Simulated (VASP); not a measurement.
# Si3Ge (R32) in VASP: single point with PBE

Aim: the single point of Si3Ge with PBE.

Program: VASP 6.6.1. These are calculated values, not measurements. Logs are shortened: lines on timing, memory, paths and dates and some standing lists are left out, and cuts for length are marked.

### Step 1. The cell of the first run

It takes space group R32 (No. 155, trigonal). The conventional cell has a = 7.780 Å, b = 7.780 Å, c = 6.123 Å, α = 90.00°, β = 90.00°, γ = 120.00°. Within 3.0 Å of Si (site symmetry 2) lie 2 Si at 2.31 Å and 2 Ge at 2.56 Å. Ge (site symmetry 32) has 6 Si at 2.56 Å within 3.4 Å.

The cell was generated, and may not be a known phase.

### Step 2. Single point, PBE

The input, INCAR:

```
SYSTEM = Si3Ge
PREC     = Accurate       ! precision mode
ENCUT    = 500            ! plane-wave cutoff, eV
EDIFF    = 1E-6           ! SCF threshold, eV
ISMEAR   = 0              ! smearing method
SIGMA    = 0.2            ! smearing width, eV
LREAL    = .False.        ! projectors in reciprocal space
LASPH    = .True.         ! aspherical terms in the spheres
NELM     = 120            ! most SCF steps
ALGO     = Normal         ! electronic algorithm
ISIF     = 2              ! what is computed and relaxed
LWAVE    = .False.        ! write WAVECAR
LCHARG   = .False.        ! write CHGCAR
GGA      = PE             ! functional
NBANDS   = 21             ! bands
GGA_COMPAT= .False.
```

The input, KPOINTS:

```
regular mesh
0
Gamma
  5 5 5
  0 0 0
```

The input, POSCAR:

```
Si3Ge
1.0
    3.8901376150      2.2459719992      2.0411151373
   -3.8901376150      2.2459719992      2.0411151373
    0.0000000000     -4.4919439984      2.0411151373
Si Ge
3 1
Direct
    0.5000000000      0.0867683481      0.9132316519
    0.0867683481      0.9132316519      0.5000000000
    0.9132316519      0.5000000000      0.0867683481
    0.0000000000      0.0000000000      0.0000000000
```

Potentials or basis: VASP PAW PBE potentials, release 64 (Si, Ge_d).

Started as:

```console
> cat potpaw_PBE.64/Si/POTCAR potpaw_PBE.64/Ge_d/POTCAR > POTCAR
> mpirun -np 1 vasp_std > vasp.out
```

OUTCAR:

```text
SYSTEM = Si3Ge
   PREC = Accurate
   ENCUT = 500
   EDIFF = 1E-6
   ISMEAR = 0
   LREAL = .False.
   LASPH = .True.
   NELM = 120
   ISIF = 2
   GGA = PE

 ion  position               nearest neighbor table
   1  0.500  0.087  0.913-   3 2.31   2 2.31   4 2.56   4 2.56
   2  0.087  0.913  0.500-   1 2.31   3 2.31   4 2.56   4 2.56
   3  0.913  0.500  0.087-   1 2.31   2 2.31   4 2.56   4 2.56
   4  0.000  0.000  0.000-   2 2.56   2 2.56   1 2.56   3 2.56   3 2.56   1 2.56

  LATTYP: Found a trigonal (rhomboedric) cell.
 ALAT       =     4.9339347268
 COS(alpha) =    -0.2432919625

  Lattice vectors:

 A1 = (   3.8901376150,   2.2459719992,   2.0411151373)
 A2 = (  -3.8901376150,   2.2459719992,   2.0411151373)
 A3 = (   0.0000000000,  -4.4919439984,   2.0411151373)

Analysis of symmetry for initial positions (statically):
=====================================================================
 Subroutine PRICEL returns:
 Original cell was already a primitive cell.

 Routine SETGRP: Setting up the symmetry group for a
 trigonal (rhombohedral) supercell.

 Subroutine GETGRP returns: Found  6 space group operations
 (whereof  6 operations were pure point group operations)
 out of a pool of 12 trial point group operations.

The static configuration has the point symmetry D_3 .

Analysis of symmetry for dynamics (positions and initial velocities):
=====================================================================
 Subroutine PRICEL returns:
 Original cell was already a primitive cell.

 Routine SETGRP: Setting up the symmetry group for a
 trigonal (rhombohedral) supercell.

 Subroutine GETGRP returns: Found  6 space group operations
 (whereof  6 operations were pure point group operations)
 out of a pool of 12 trial point group operations.

The dynamic configuration has the point symmetry D_3 .

 Subroutine INISYM returns: Found  6 space group operations
 (whereof  6 operations are pure point group operations),
 and found     1 'primitive' translations

----------------------------------------------------------------------------------------

                                     Primitive cell

  volume of cell :     107.0011

  direct lattice vectors                    reciprocal lattice vectors
     3.890137615  2.245971999  2.041115137     0.128530157  0.074206921  0.163309422
    -3.890137615  2.245971999  2.041115137    -0.128530157  0.074206921  0.163309422
     0.000000000 -4.491943998  2.041115137     0.000000000 -0.148413842  0.163309422

  length of vectors
     4.933934727  4.933934727  4.933934727     0.220673142  0.220673142  0.220673142

  position of ions in fractional coordinates (direct lattice)
     0.500000000  0.086768348  0.913231652
     0.086768348  0.913231652  0.500000000
     0.913231652  0.500000000  0.086768348
     0.000000000  0.000000000  0.000000000

  ion indices of the primitive-cell ions
   primitive index   ion index
                 1           1
                 2           2
                 3           3
                 4           4

----------------------------------------------------------------------------------------

 KPOINTS: regular mesh

Automatic generation of k-mesh.
 Grid dimensions read from file:
 generate k-points for:    5    5    5

 Generating k-lattice:

  Cartesian coordinates                     Fractional coordinates (reciprocal lattice)
     0.025706031  0.014841384  0.032661884     0.200000000  0.000000000  0.000000000
    -0.025706031  0.014841384  0.032661884     0.000000000  0.200000000  0.000000000
     0.000000000 -0.029682768  0.032661884     0.000000000  0.000000000  0.200000000

  Length of vectors
     0.044134628  0.044134628  0.044134628

  Shift w.r.t. Gamma in fractional coordinates (k-lattice)
     0.000000000  0.000000000  0.000000000

 Subroutine IBZKPT returns following result:
 ===========================================

 Found     19 irreducible k-points:

 Following reciprocal coordinates:
            Coordinates               Weight
  0.000000  0.000000  0.000000      1.000000
  0.200000  0.000000  0.000000      6.000000
  0.400000  0.000000  0.000000      6.000000
  0.200000  0.200000  0.000000      6.000000
  0.400000  0.200000  0.000000     12.000000
 -0.400000  0.200000 -0.000000     12.000000
[... 11 lines left out ...]
  0.400000  0.400000  0.400000      2.000000
 -0.400000  0.400000  0.400000      6.000000
   k-points           NKPTS =     19   k-points in BZ     NKDIM =     19   number of bands    NBANDS=     21
   number of dos      NEDOS =    301   number of ions     NIONS =      4
   total plane-waves  NPLWV =  46656
   dimension x,y,z NGX =    36 NGY =   36 NGZ =   36
   dimension x,y,z NGXF=    72 NGYF=   72 NGZF=   72
   ions per type =               3   1
   NGX,Y,Z   is equivalent  to a cutoff of  12.13, 12.13, 12.13 a.u.
   NGXF,Y,Z  is equivalent  to a cutoff of  24.26, 24.26, 24.26 a.u.
 SYSTEM =  Si3Ge
   PREC   = accura    normal or accurate (medium, high low for compatibility)
   ISTART =      0    job   : 0-new  1-cont  2-samecut
   ICHARG =      2    charge: 1-file 2-atom 10-const
   ISPIN  =      1    spin polarized calculation?
   LNONCOLLINEAR =      F non collinear calculations
   LSORBIT =      F    spin-orbit coupling
   LASPH  =      T    aspherical Exc in radial PAW
   ENCUT  =  500.0 eV  36.75 Ry    6.06 a.u.   9.00  9.00  9.00*2*pi/ulx,y,z
   NELM   =    120;   NELMIN=  2; NELMDL= -5     # of ELM steps
   EDIFF  = 0.1E-05   stopping-criterion for ELM
   LREAL  =      F    real-space projection
   EDIFFG = 0.1E-04   stopping-criterion for IOM
   NSW    =      0    number of steps for IOM
   IBRION =     -1    ionic relax: 0-MD 1-quasi-New 2-CG
   NFREE  =      0    steps in history (QN), initial steepest desc. (CG)
   ISIF   =      2    stress and relaxation
   ISYM   =      2    0-nonsym 1-usesym 2-fastsym
   POTIM  = 0.5000    time-step for ionic-motion
   TEBEG  =    0.0;   TEEND  =   0.0 temperature during run
   PSTRESS=    0.0 pullay stress
   NELECT =      26.0000    total number of electrons
   NUPDOWN=      -1.0000    fix difference up-down
   EMIN   =  10.00;   EMAX   =-10.00  energy-range for DOS
   EFERMI =   0.00;   METHOD = LEGACY
   ISMEAR =     0;   SIGMA  =   0.20  broadening in eV -4-tet -1-fermi 0-gaus
   EFERMI_NEDOS =   21; number of points for ismear=-14 and -15
   IALGO  =     38    algorithm
   IMIX   =      4    mixing-type and parameters
     AMIX     =   0.40;   BMIX     =  1.00
     AMIX_MAG =   1.60;   BMIX_MAG =  1.00
  volume/ion in A,a.u.               =      26.75       180.52
  Fermi-wavevector in a.u.,A,eV,Ry     =   1.021574  1.930495 14.199229  1.043614
  Thomas-Fermi vector in A             =   2.155206
   LORBIT       =      0    0 simple, 1 ext, 2 COOP (PROOUT), +10 PAW based schemes
   GGA     = PE    functional components
   LHFCALC =     F    Hartree Fock is set to
   AEXX    =    0.0000 exact exchange contribution
   IVDW    =     0    specifies the selected vdW correction
   LEPSILON=     F    determine dielectric tensor
   LRPA    =     F    only Hartree local field effects (RPA)
 non-spin polarized calculation
 Gauss-broadening in eV      SIGMA  =   0.20
  energy-cutoff  :      500.00
  volume of cell :      107.00
 maximum number of plane-waves:      2737
   NGX = 17   NGY = 17   NGZ = 17

 number of electron      25.9999990 magnetization

 Free energy of the ion-electron system (eV)
  ---------------------------------------------------
  ext. energy  EPLUGINS =         0.00000000
  ---------------------------------------------------
  free energy    TOTEN  =       -17.84007329 eV

  energy without entropy =      -17.81926137  energy(sigma->0) =      -17.82966733

 E-fermi :   2.9686     XC(G=0):  -8.3069

 val. band max:        2.8620675804   @ k =   0.4000   0.4000   0.2000
 cond. band min:       2.9780686976   @ k =   0.4000   0.0000   0.0000
 fundamental gap:      0.1160011173
 Fermi energy:         2.9685779952

 k-point     1 :       0.0000    0.0000    0.0000
  band No.  band energies     occupation
      1     -21.2878      2.00000
      2     -21.2878      2.00000
      3     -21.2565      2.00000
      4     -21.2565      2.00000
      5     -21.2451      2.00000
      6      -8.6238      2.00000
[... 13 lines left out ...]
     20       9.8334      0.00000
     21       9.8334      0.00000

 k-point     2 :       0.2000    0.0000    0.0000
  band No.  band energies     occupation
      1     -21.2880      2.00000
      2     -21.2874      2.00000
      3     -21.2566      2.00000
      4     -21.2564      2.00000
      5     -21.2451      2.00000
      6      -8.4364      2.00000
[... 13 lines left out ...]
     20       8.6576      0.00000
     21       9.2017      0.00000

 k-point     3 :       0.4000    0.0000    0.0000
  band No.  band energies     occupation
      1     -21.2881      2.00000
      2     -21.2869      2.00000
      3     -21.2566      2.00000
      4     -21.2564      2.00000
      5     -21.2450      2.00000
      6      -8.0043      2.00000
[... 13 lines left out ...]
     20       8.7669      0.00000
     21       9.8200      0.00000
[... 337 lines left out ...]
 k-point    18 :       0.4000    0.4000    0.4000
  band No.  band energies     occupation
      1     -21.2870      2.00000
      2     -21.2864      2.00000
      3     -21.2566      2.00000
      4     -21.2564      2.00000
      5     -21.2449      2.00000
      6      -6.6102      2.00000
[... 13 lines left out ...]
     20       8.4455      0.00000
     21       9.1113      0.00000

 k-point    19 :      -0.4000    0.4000    0.4000
  band No.  band energies     occupation
      1     -21.2868      2.00000
      2     -21.2866      2.00000
      3     -21.2566      2.00000
      4     -21.2565      2.00000
      5     -21.2449      2.00000
      6      -6.9425      2.00000
[... 13 lines left out ...]
     20       9.3505      0.00000
     21      10.1521      0.00000

------------------------ aborting loop because EDIFF is reached ----------------------------------------

  FORCE on cell =-STRESS in cart. coord.  units (eV):
  Direction    XX          YY          ZZ          XY          YZ          ZX
  --------------------------------------------------------------------------------------
  -------------------------------------------------------------------------------------
  Total        0.2681770      0.2681770     -0.1477498      0.0000000      0.0000000     -0.0000000
  in kB        4.0155414      4.0155414     -2.2123282      0.0000000      0.0000000     -0.0000000
  external PRESSURE =       1.9395849 kB  Pullay stress =       0.0000000 kB

 VOLUME and BASIS-vectors are now :
 -----------------------------------------------------------------------------
  energy-cutoff  :      500.00
  volume of cell :      107.00
      direct lattice vectors                 reciprocal lattice vectors
     3.890137615  2.245971999  2.041115137     0.128530157  0.074206921  0.163309422
    -3.890137615  2.245971999  2.041115137    -0.128530157  0.074206921  0.163309422
     0.000000000 -4.491943998  2.041115137     0.000000000 -0.148413842  0.163309422

 POSITION                                       TOTAL-FORCE (eV/Angst)
 -----------------------------------------------------------------------------------
      1.60753     -2.78432      3.06167         0.005064     -0.008772      0.000000
     -3.21506      0.00000      3.06167        -0.010129     -0.000000     -0.000000
      1.60753      2.78432      3.06167         0.005064      0.008772      0.000000
      0.00000      0.00000      0.00000        -0.000000      0.000000      0.000000
 -----------------------------------------------------------------------------------
    total drift:                               -0.000000     -0.000000     -0.000000

  FREE ENERGIE OF THE ION-ELECTRON SYSTEM (eV)
  ---------------------------------------------------
  free  energy   TOTEN  =       -17.8400732912 eV

  energy  without entropy=      -17.8192613694  energy(sigma->0) =      -17.82966733
```

Run time: 39 s. Hardware: 1 thread of Intel Xeon 8481C, shared host; peak memory 0.21 GiB.

Results:

| Item | Value |
| --- | --- |
| Free energy | -17.8401 eV |
| Pressure | 0.2 GPa |
| Largest force | 0.010 eV/Å |
| Band gap on the k mesh | zero (bands 13 and 14 overlap by 2.08 eV) |

Forces on the atoms (eV/Å):
```
Si   0.005 -0.009  0.000
Si  -0.010  0.000  0.000
Si   0.005  0.009  0.000
Ge   0.000  0.000  0.000
```

The gap in the log of VASP goes by the Fermi energy; the results here count the filled bands.